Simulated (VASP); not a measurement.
Input of a VASP 6.6.1 run:

The input POSCAR:

```
BeTe
1.0
    0.0000000000      5.3789590000      5.3789590000
    5.3789590000      0.0000000000      5.3789590000
    5.3789590000      5.3789590000      0.0000000000
Be Te
8 8
Direct
    0.0401486607     -0.0157452399      0.0252158457
   -0.0352042096      0.0028773225      0.4600951597
   -0.1120124730      0.4940771067      0.0728227339
    0.0054689950      0.4937882033      0.4910886103
    0.5774916671      0.0071614229     -0.0547561340
    0.3778671672      0.0223271826      0.5544758754
    0.4858833280      0.5258163336      0.0211144015
    0.6044255961      0.5149413669      0.4465331489
    0.2544936669      0.2516648668      0.2472597393
    0.2561121957      0.2277212003      0.7557581309
    0.2510967271      0.7456000315      0.2574241596
    0.2484993844      0.7486166003      0.7319317734
    0.7437037538      0.2358318775      0.2643669528
    0.7367967482      0.2705479815      0.7530723882
    0.7711384303      0.7544342688      0.2201271659
    0.7495488439      0.7363066906      0.7595325601
```

INCAR.step1

```
  PREC = Accurate
  ENCUT = 520
  ISMEAR = -1
  SIGMA = 0.146
  LREAL = Auto
  LASPH = True
  NELM = 60
  NBANDS = 46
  GGA = PE
  ALGO = Normal
  EDIFF = 1E-4
  LWAVE = True
  LCHARG = False
```

Contents of INCAR.step2:

```
  PREC = Accurate
  ENCUT = 520
  EDIFF = 1E-6
  ISMEAR = -1
  SIGMA = 0.146
  LREAL = Auto
  LASPH = True
  NELM = 60
  ALGO = Normal
  ISIF = 2
  LWAVE = False
  LCHARG = True
  METAGGA = R2SCAN
  LMIXTAU = True
  LELF = True
  LVHAR = True
  NBANDS = 46
  ISTART = 1
```

File KPOINTS:

```
Automatic mesh
0
Gamma
  2 2 2
```

Potentials or basis: VASP PAW PBE potentials, release 64 (Be, Te).

Launch:

```console
$ cat potpaw_PBE.64/Be/POTCAR potpaw_PBE.64/Te/POTCAR > POTCAR
$ cp INCAR.step1 INCAR
$ mpirun -np 1 vasp_std > vasp.out
$ cp INCAR.step2 INCAR
$ mpirun -np 1 vasp_std > vasp.out
```

Task: Predict the pressure.

Result: 7.2 GPa.

Task: Estimate the largest force.

Result: 1.949 eV/Å.

Forces on the atoms (eV/Å):
```
Be  -0.488 -0.191  0.651
Be  -0.015  1.903  0.151
Be  -0.397 -0.397  1.671
Be  -0.266  0.596  0.444
Be   0.009 -0.451 -0.618
Be  -0.172 -0.564  0.264
Be  -0.653 -0.866 -0.451
Be   0.681  0.365 -1.790
Te   0.286 -0.169  0.035
Te   0.707  0.311 -0.255
Te   0.153  0.222 -0.604
Te  -0.294  0.259 -0.432
Te  -0.052 -0.836 -1.139
Te   0.113 -0.347  0.927
Te   0.316 -0.264  1.383
Te   0.073  0.429 -0.237
```

Caveat: the k points lie up to 0.51 Å⁻¹ apart; the PAW data sets were made with another functional, which shifts forces and pressure a little.

Run time: the r2SCAN single point behind this (16 atoms in its input) took 18 min of wall time on one MPI rank of Intel Xeon Platinum 8259CL (Skylake/Cascade Lake). The host was shared, so the time is rough.
